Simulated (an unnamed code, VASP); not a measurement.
**Ti3Ni: VASP beside the unnamed code**

```xyz
4
Lattice="3.8820 0.0000 0.0000 0.0000 3.8820 0.0000 0.0000 0.0000 3.8820" Properties=species:S:1:pos:R:3 pbc="T T T"
Ni    0.0000    0.0000    0.0000
Ti    1.9410    1.9410    0.0000
Ti    1.9410    0.0000    1.9410
Ti    0.0000    1.9410    1.9410
```

Change from the starting cell: volume scaled by 0.96.

Alike in both runs: task single point; functional PBEsol; k mesh 7 × 7 × 7; occupations fermi-dirac, width 0.05 eV; collinear spin.

|  | VASP | unnamed code |
| --- | --- | --- |
| version | VASP 6.6.1 | unnamed code |
| potentials or method | VASP PAW PBE potentials, release 64 (Ni, Ti_sv), cutoff 520 eV | all-electron LAPW, scalar-relativistic |

|  | VASP | unnamed code | unnamed code less VASP |
| --- | --- | --- | --- |
| gap on the k mesh at the Fermi level (eV) | none | none | - |
| pressure (GPa) | -0.1 | 0.2 | +0.25 |
| net moment per atom (μB) | 0.00 | 0.00 | 0.000 |

VASP's potentials were made for PBE, not for PBEsol. A gap of «none» marks a metal or a gap that the smearing closes. The unnamed code ran all-electron here, and VASP with PAW potentials.

Time and hardware:

|  | VASP | unnamed code |
| --- | --- | --- |
| wall time | not given | 9.7 s |
| run on | 1 core | 4 threads |
| processor | Intel Xeon 8259CL | Arm Neoverse V2 |
| launch command | `mpirun -np 1 vasp_std > vasp.out` | `dft run input.yaml --threads 4 --pin off --max-ram 12288MiB --backend cpu --events-out ev --progress --plain --runs-dir out` |

Each run was timed once on a host shared with other jobs, which can slow it. A time includes anything else that the run computed. The unnamed code was a development build.
